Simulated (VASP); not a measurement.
# FeNi2GeS4 (I-42m) in VASP: single point with PBE

Aim: the single point of FeNi2GeS4 with PBE.

Program: VASP 6.6.1. These are calculated values, not measurements. Logs are shortened: lines on timing, memory, paths and dates and some standing lists are left out, and cuts for length are marked.

### 1 The cell of the first run

The structure is tetragonal, space group I-42m (No. 121). Conventional cell: a = 5.301 Å, b = 5.301 Å, c = 10.462 Å, α = 90.00°, β = 90.00°, γ = 90.00°. Within 3.0 Å of Ni (site symmetry -4) lie 4 S at 2.29 Å. Fe (site symmetry -42m) has 4 S at 2.34 Å within 3.1 Å. Ge (site symmetry -42m) has 4 S at 2.23 Å within 2.9 Å. Within 2.9 Å of S (site symmetry m) lie 1 Ge at 2.23 Å and 2 Ni at 2.29 Å and 1 Fe at 2.34 Å.

### 2 Single point, PBE

Input file POSCAR:

```
FeNi2GeS4
1.0
    0.0000000000      5.3009220000      0.0000000000
    5.3009220000      0.0000000000      0.0000000000
    2.6504610000      2.6504610000     -5.2312390000
Ni Fe Ge S
2 1 1 4
Direct
    0.7500000000      0.2500000000      0.5000000000
    0.2500000000      0.7500000000      0.5000000000
    0.0000000000      0.0000000000      0.0000000000
    0.5000000000      0.5000000000      0.0000000000
    0.1345000000      0.1345000000      0.2490000000
    0.8655000000      0.3835000000      0.7510000000
    0.6165000000      0.6165000000      0.2490000000
    0.3835000000      0.8655000000      0.7510000000
```

Input file INCAR.step1:

```
SYSTEM = FeNi2GeS4
ALGO = Normal
EDIFF = 1E-7
ENCUT = 520
GGA = PE
ISIF = 2
ISMEAR = -1
LASPH = .TRUE.
LCHARG = .TRUE.
LMAXMIX = 4
LREAL = .FALSE.
LWAVE = .FALSE.
NBANDS = 43
NELM = 60
PREC = Accurate
SIGMA = 0.1
```

Input file KPOINTS.step1:

```
k-points
0
G
  7 7 7
  0 0 0
```

Input file INCAR.step2:

```
SYSTEM = FeNi2GeS4
ALGO = Normal
EDIFF = 1E-7
ENCUT = 520
GGA = PE
ICHARG = 11
ISIF = 2
ISMEAR = -5
LASPH = .TRUE.
LCHARG = .FALSE.
LMAXMIX = 4
LORBIT = 11
LREAL = .FALSE.
LWAVE = .FALSE.
NBANDS = 43
NEDOS = 1001
NELM = 60
PREC = Accurate
SIGMA = 0.1
```

Input file KPOINTS.step2:

```
k-points
0
G
  11 11 11
  0 0 0
```

Potentials or basis: VASP PAW PBE potentials, release 64 (Ni, Fe, Ge_d, S).

Command:

```sh
$ cat potpaw_PBE.64/Ni/POTCAR potpaw_PBE.64/Fe/POTCAR potpaw_PBE.64/Ge_d/POTCAR potpaw_PBE.64/S/POTCAR > POTCAR
$ cp INCAR.step1 INCAR
$ cp KPOINTS.step1 KPOINTS
$ mpirun -np 1 vasp_std > vasp.out
$ cp INCAR.step2 INCAR
$ cp KPOINTS.step2 KPOINTS
$ mpirun -np 1 vasp_std > vasp.out
```

OUTCAR:

```text
SYSTEM = FeNi2GeS4
   EDIFF = 1E-7
   ENCUT = 520
   GGA = PE
   ICHARG = 11
   ISIF = 2
   ISMEAR = -5
   LASPH = .TRUE.
   LORBIT = 11
   LREAL = .FALSE.
   NELM = 60
   PREC = Accurate

 ion  position               nearest neighbor table
   1  0.750  0.250  0.500-   6 2.29   7 2.29   5 2.29   8 2.29
   2  0.250  0.750  0.500-   8 2.29   7 2.29   5 2.29   6 2.29
   3  0.000  0.000  0.000-   7 2.34   6 2.34   8 2.34   5 2.34
   4  0.500  0.500  0.000-   5 2.23   6 2.23   8 2.23   7 2.23
   5  0.135  0.135  0.249-   4 2.23   2 2.29   1 2.29   3 2.34
   6  0.865  0.383  0.751-   4 2.23   1 2.29   2 2.29   3 2.34
   7  0.617  0.617  0.249-   4 2.23   2 2.29   1 2.29   3 2.34
   8  0.383  0.865  0.751-   4 2.23   2 2.29   1 2.29   3 2.34

  LATTYP: Found a body centered tetragonal cell.
 ALAT       =     5.3009220000
 C/A-ratio  =     1.9737091019

  Lattice vectors:

 A1 = (  -2.6504610000,   2.6504610000,   5.2312390000)
 A2 = (   2.6504610000,  -2.6504610000,   5.2312390000)
 A3 = (   2.6504610000,   2.6504610000,  -5.2312390000)

Analysis of symmetry for initial positions (statically):
=====================================================================
 Subroutine PRICEL returns:
 Original cell was already a primitive cell.

 Routine SETGRP: Setting up the symmetry group for a
 body centered tetragonal supercell.

 Subroutine GETGRP returns: Found  8 space group operations
 (whereof  8 operations were pure point group operations)
 out of a pool of 16 trial point group operations.

The static configuration has the point symmetry D_2d.

Analysis of symmetry for dynamics (positions and initial velocities):
=====================================================================
 Subroutine PRICEL returns:
 Original cell was already a primitive cell.

 Routine SETGRP: Setting up the symmetry group for a
 body centered tetragonal supercell.

 Subroutine GETGRP returns: Found  8 space group operations
 (whereof  8 operations were pure point group operations)
 out of a pool of 16 trial point group operations.

The dynamic configuration has the point symmetry D_2d.

 Subroutine INISYM returns: Found  8 space group operations
 (whereof  8 operations are pure point group operations),
 and found     1 'primitive' translations

----------------------------------------------------------------------------------------

[... 122 lines left out ...]
   EFERMI_NEDOS =   21; number of points for ismear=-14 and -15
   IALGO  =     38    algorithm
   IMIX   =      4    mixing-type and parameters
     AMIX     =   0.40;   BMIX     =  1.00
     AMIX_MAG =   1.60;   BMIX_MAG =  1.00
  volume/ion in A,a.u.               =      18.37       124.00
  Fermi-wavevector in a.u.,A,eV,Ry     =   1.253585  2.368932 21.381210  1.571475
  Thomas-Fermi vector in A             =   2.387430
   LORBIT       =     11    0 simple, 1 ext, 2 COOP (PROOUT), +10 PAW based schemes
   GGA     = PE    functional components
   LHFCALC =     F    Hartree Fock is set to
   AEXX    =    0.0000 exact exchange contribution
   IVDW    =     0    specifies the selected vdW correction
   LEPSILON=     F    determine dielectric tensor
   LRPA    =     F    only Hartree local field effects (RPA)
 non-spin polarized calculation
 Fermi weights with tetrahedron method with Bloechl corrections
  energy-cutoff  :      520.00
  volume of cell :      147.00
 maximum number of plane-waves:      3981

 number of electron      65.9999999 magnetization

 Free energy of the ion-electron system (eV)
  ---------------------------------------------------
  ext. energy  EPLUGINS =         0.00000000
  ---------------------------------------------------
  free energy    TOTEN  =       -41.30345229 eV

  energy without entropy =      -41.30345229  energy(sigma->0) =      -41.30345229

 E-fermi :   5.2288     XC(G=0): -10.1192

 val. band max:        5.2511529554   @ k =  -0.1818   0.1818   0.0000
 cond. band min:       5.2176617476   @ k =   0.3636   0.0909   0.0000
 fundamental gap:     -0.0334912079
 Fermi energy:         5.2287555506

 k-point     1 :       0.0000    0.0000    0.0000
  band No.  band energies     occupation
      1     -20.3384      2.00000
      2     -20.3384      2.00000
      3     -20.3320      2.00000
      4     -20.2870      2.00000
      5     -20.2813      2.00000
      6     -10.1160      2.00000
[... 1093 lines left out ...]
     42      10.5137      0.00000
     43      10.7804      0.00000

 [... further k-points ...]

------------------------ aborting loop because EDIFF is reached ----------------------------------------

  FORCE on cell =-STRESS in cart. coord.  units (eV):
  Direction    XX          YY          ZZ          XY          YZ          ZX
  --------------------------------------------------------------------------------------
  -------------------------------------------------------------------------------------
  Total       -1.3330496     -1.3330496     -1.0716524      0.0000000      0.0000000      0.0000000
  in kB      -14.5294612    -14.5294612    -11.6803840      0.0000000      0.0000000      0.0000000
  external PRESSURE =     -13.5797688 kB  Pullay stress =       0.0000000 kB

 VOLUME and BASIS-vectors are now :
 -----------------------------------------------------------------------------
  energy-cutoff  :      520.00
  volume of cell :      147.00
      direct lattice vectors                 reciprocal lattice vectors
     0.000000000  5.300922000  0.000000000     0.000000000  0.188646428  0.095579651
     5.300922000  0.000000000  0.000000000     0.188646428  0.000000000  0.095579651
     2.650461000  2.650461000 -5.231239000     0.000000000  0.000000000 -0.191159303

 POSITION                                       TOTAL-FORCE (eV/Angst)
 -----------------------------------------------------------------------------------
      2.65046      5.30092     -2.61562         0.000000     -0.000000      0.000000
      5.30092      2.65046     -2.61562         0.000000     -0.000000      0.000000
      0.00000      0.00000      0.00000         0.000000     -0.000000      0.000000
      2.65046      2.65046      0.00000         0.000000     -0.000000      0.000000
      1.37294      1.37294     -1.30258        -1.286405     -1.286405     -0.675438
      4.02340      6.57844     -3.92866        -1.286405      1.286405      0.675438
      3.92798      3.92798     -1.30258         1.286405      1.286405     -0.675438
      6.57844      4.02340     -3.92866         1.286405     -1.286405      0.675438
 -----------------------------------------------------------------------------------
    total drift:                               -0.000025     -0.000025      0.000010

  FREE ENERGIE OF THE ION-ELECTRON SYSTEM (eV)
  ---------------------------------------------------
  free  energy   TOTEN  =       -41.3034522949 eV

  energy  without entropy=      -41.3034522949  energy(sigma->0) =      -41.30345229

 total charge

# of ion       s       p       d       tot
------------------------------------------
    1        0.387   0.409   8.459   9.254
    2        0.387   0.409   8.459   9.254
    3        0.339   0.340   6.238   6.917
    4        1.127   1.191  10.154  12.472
    5        1.329   2.341   0.000   3.670
    6        1.329   2.341   0.000   3.670
    7        1.329   2.341   0.000   3.670
    8        1.329   2.341   0.000   3.670
--------------------------------------------------
tot          7.554  11.712  33.310  52.576
```

OUTCAR.step1:

```text
SYSTEM = FeNi2GeS4
   EDIFF = 1E-7
   ENCUT = 520
   GGA = PE
   ISIF = 2
[... 1349 lines left out ...]
      1.37294      1.37294     -1.30258        -1.262882     -1.262882     -0.642458
      4.02340      6.57844     -3.92866        -1.262882      1.262882      0.642458
      3.92798      3.92798     -1.30258         1.262882      1.262882     -0.642458
      6.57844      4.02340     -3.92866         1.262882     -1.262882      0.642458
 -----------------------------------------------------------------------------------
    total drift:                               -0.000025     -0.000025      0.000011

  FREE ENERGIE OF THE ION-ELECTRON SYSTEM (eV)
  ---------------------------------------------------
  free  energy   TOTEN  =       -41.4820678365 eV

  energy  without entropy=      -41.1428666214  energy(sigma->0) =      -41.31246723
```

OSZICAR.step1:

```text
N       E                     dE             d eps       ncg     rms          rms(c)
DAV:   1     0.630264811073E+03    0.63026E+03   -0.28860E+04  4129   0.235E+03
[... 11 lines left out ...]
DAV:  13    -0.414866632827E+02   -0.17264E-02   -0.29791E-02  4517   0.200E+00    0.123E+00
DAV:  14    -0.414827489569E+02    0.39143E-02   -0.39364E-03  5216   0.677E-01    0.520E-01
DAV:  15    -0.414821187727E+02    0.63018E-03   -0.10009E-03  5096   0.257E-01    0.186E-01
DAV:  16    -0.414820828054E+02    0.35967E-04   -0.14636E-04  4720   0.828E-02    0.902E-02
DAV:  17    -0.414820718415E+02    0.10964E-04   -0.84813E-05  5712   0.839E-02    0.476E-02
DAV:  18    -0.414820676325E+02    0.42091E-05   -0.18517E-05  4964   0.458E-02    0.616E-03
DAV:  19    -0.414820679154E+02   -0.28292E-06   -0.11135E-06  4224   0.662E-03    0.624E-03
DAV:  20    -0.414820678365E+02    0.78875E-07   -0.13702E-07  2074   0.446E-03
   1 F= -.41482068E+02 E0= -.41312467E+02  d E =-.339201E+00
```

Wall time 6.3 min (1 thread of Intel Xeon 6975P-C (Granite Rapids), shared host); peak memory 0.8 GiB.

Results:

```yaml
Valence_electrons_inside_the_program's_atomic_spheres: Ni 9.25; Fe 6.92; Ge 12.47; S 3.67
```

Levels at points of the mesh, in eV from the Fermi level:
```csv
k point,band 31,band 32,band 33,band 34,band 35,band 36
"(0.00, 0.00, 0.00)",-0.45,-0.45,-0.20,0.92,0.92,0.97
```

Caveat: the run has no spin polarisation. Spin polarisation is off, so any magnetic state and its effect on volume and gap are missing.
